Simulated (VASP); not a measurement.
Fe: single point with PBE

Crystal: Fe.

```
CELL_PARAMETERS angstrom
-1.38080 1.38080 1.38080
1.38080 -1.38080 1.38080
1.38080 1.38080 -1.38080
ATOMIC_POSITIONS crystal
Fe 0.00000 0.00000 0.00000
```

```json
{
 "Program": "VASP 6.6.1",
 "Task": "single point",
 "Functional": "PBE",
 "Potentials or basis": "VASP PAW PBE potentials, release 64 (Fe)",
 "Cutoff": "520 eV",
 "k mesh": "16 × 16 × 16",
 "Occupations": "methfessel-paxton, width 0.03 eV",
 "Spin": "no spin polarisation",
 "Dipole correction": "no",
 "Further INCAR settings": "ALGO = Normal; EDIFF = 1e-07; NBANDS = 10"
}
```

- Pressure: -1.7 GPa
- Band gap on the k mesh: zero (band 4 reaches 7.72 eV, above the bottom of band 5 at 5.69 eV)

Levels at points of the mesh, in eV from the Fermi level:
```tsv
k point	band 1	band 2	band 3	band 4	band 5	band 6	band 7	band 8
(0.00, 0.00, 0.00)	-8.88	-1.79	-1.79	-1.79	-0.06	-0.06	25.61	25.61
(0.50, 0.00, 0.00)	-4.89	-3.08	-0.08	0.19	0.49	1.33	8.52	18.97
(0.50, 0.50, 0.50)	-4.64	-4.64	1.02	1.02	1.02	10.55	10.55	10.55
```

Run time: 7.9 s on 1 thread of Intel(R) Xeon(R) Platinum 8488C (Sapphire Rapids), with other jobs on the host, peak memory 0.13 GiB.

Caveat: the run has no spin polarisation. Spin polarisation is off, so any magnetic state and its effect on volume and gap are missing.
